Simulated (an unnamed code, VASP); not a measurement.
**One calculation of BaO, two programs**

Contents of INCAR:

```
ALGO = Normal
EDIFF = 1E-8
ENCUT = 520
GGA_COMPAT = False
ISIF = 2
ISMEAR = -1
LASPH = True
LCHARG = False
LEFG = True
LREAL = False
LWAVE = False
NBANDS = 15
NELM = 120
PREC = Accurate
SIGMA = 0.02
```

File KPOINTS:

```
k-points
0
Gamma
  8 8 8
```

Contents of POSCAR:

```
BaO
1.0
    0.0000000000      2.8050000000      2.7500000000
    2.8050000000      0.0000000000      2.7500000000
    2.8050000000      2.8050000000      0.0000000000
Ba O
1 1
Direct
    0.0000000000      0.0000000000      0.0000000000
    0.5000000000      0.5000000000      0.5000000000
```

Input for the unnamed code:

```yaml
crystal:
  lattice:
    - [0.0, 2.805, 2.75]
    - [2.805, 0.0, 2.75]
    - [2.805, 2.805, 0.0]
  atoms:
    - { symbol: Ba, position: [0.0, 0.0, 0.0] }
    - { symbol: O, position: [0.5, 0.5, 0.5] }
kpoints:
  mp_grid: { grid: [8, 8, 8] }
scf:
  occupations: { method: fermi_dirac, width: 0.02 }
hamiltonian:
  xc: lda
  pseudopotentials: { kind: paw }
output:
  forces: true
  stress: true
  eigenvalues: true
  efg: { contact_densities: true }
  write_density: true
  write_potential: true
  elf: true
  volumetric_format: npy
```

Change from the starting cell: equal xx and yy strain of +2 %, PAW files.

Alike in both runs: task electric field gradients; functional LDA; k mesh 8 × 8 × 8; occupations fermi-dirac, width 0.02 eV; no spin polarisation.

|  | VASP | unnamed code |
| --- | --- | --- |
| version | VASP 6.6.1 | unnamed code |
| potentials or method | VASP PAW LDA potentials, release 64 (Ba_sv, O) | PAW with the unnamed code's default frozen-core files, scalar-relativistic |
| plane-wave cutoff (eV) | 520 | 420 |
| valence electrons in the cell | 16 | 16 |

The unnamed code gave:

```
gap on the k mesh at the Fermi level (eV)                     : 1.84
pressure (GPa)                                                : -5.4
traceless stress, the component that is largest in VASP (GPa) : 0.81
size of Vzz on the site where it differs most (V/Å²)          : 29.4
```

Which values does VASP return?

gap on the k mesh at the Fermi level (eV): 1.76; pressure (GPa): -3.7; traceless stress, the component that is largest in VASP (GPa): 1.11; size of Vzz on the site where it differs most (V/Å²): 32.0.

LDA's correlation is that of Perdew and Zunger in VASP and of Perdew and Wang (1992) in the unnamed code.

Neither program's run includes spin-orbit coupling.

Cost of the runs:

|  | unnamed code | VASP |
| --- | --- | --- |
| wall time | 3.5 s | not given |
| run on | 1 thread | 1 core |
| processor | Intel Xeon Platinum 8488C (Sapphire Rapids) | Intel Xeon Platinum 8559C (Emerald Rapids) |
| launch command | `dft run input.yaml --threads 1 --pin off --max-ram 3072MiB --backend cpu --events-out ev --progress --plain --runs-dir out` | `mpirun -np 1 vasp_std > vasp.out` |

Each time is that of a single run on a shared host, so it is rough. A time includes anything else that the run computed. The unnamed code was a development build.
